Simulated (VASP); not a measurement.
Cr: relaxation of cell and atoms with RPBE

Crystal: Cr.

```
Cr
1.0
     2.34843    0.00000    0.00000
     0.00000    2.34843    0.00000
     0.00000    0.00000    2.34843
Cr
1
Cartesian
  0.0000 0.0000 0.0000
```

This isn't the form of Cr at room conditions, which is bcc.

```json
{
  "Program": "VASP 6.6.1",
  "Task": "relaxation of cell and atoms",
  "Functional": "RPBE",
  "Potentials or basis": "VASP PAW PBE potentials, release 64 (Cr_pv)",
  "Cutoff": "500 eV",
  "k mesh": "13 × 13 × 13",
  "Occupations": "fermi-dirac, width 0.1 eV",
  "Spin": "no spin polarisation",
  "Dipole correction": "no",
  "Further INCAR settings": "ALGO = Normal; EDIFF = 1e-07; IBRION = 2; EDIFFG = -0.01; NSW = 80; ISIF = 3"
}
```

| Property | Result |
| --- | --- |
| Relaxed volume | 13.08 Å³/atom |
| Relaxed cell | a = 2.356 Å, b = 2.356 Å, c = 2.356 Å, α = 90.00°, β = 90.00°, γ = 90.00° |
| Space group after relaxing (to 0.1 Å) | Pm-3m (No. 221) |
| Energy gained by relaxing | 0.7 meV/atom |
| Ionic steps | 3 |
| Pressure after relaxing | 0.0 GPa |
| Band gap on the k mesh | zero (bands 6 and 7 overlap by 1.47 eV) |

Step by step:
```tsv
step	energy change (eV)	largest force (eV/Å)	pressure (GPa)	volume (Å³)
1	0.0000	0.0000	1.82	12.95
2	0.0003	0.0000	-2.03	13.23
3	-0.0007	0.0000	0.01	13.08
```

Final structure:
```
Cr
1.0
     2.35611    0.00000    0.00000
     0.00000    2.35611    0.00000
     0.00000    0.00000    2.35611
Cr
1
Direct
  0.00000 0.00000 0.00000
```

Levels at points of the mesh, in eV from the Fermi level:
| k point | band 2 | band 3 | band 4 | band 5 | band 6 | band 7 | band 8 | band 9 | band 10 |
| --- | --- | --- | --- | --- | --- | --- | --- | --- | --- |
| (0.00, 0.00, 0.00) | -42.64 | -42.64 | -7.29 | -3.11 | -3.11 | 2.38 | 2.38 | 2.38 | 7.55 |

Run time: 24 s on 1 thread of AMD EPYC 7R43 64-Core Processor (Zen 3), on a shared host, peak memory 0.09 GiB.

Caveat: the PAW data sets were made with another functional, which shifts forces and pressure a little; the run has no spin polarisation. Spin polarisation is off, so any magnetic state and its effect on volume and gap are missing.
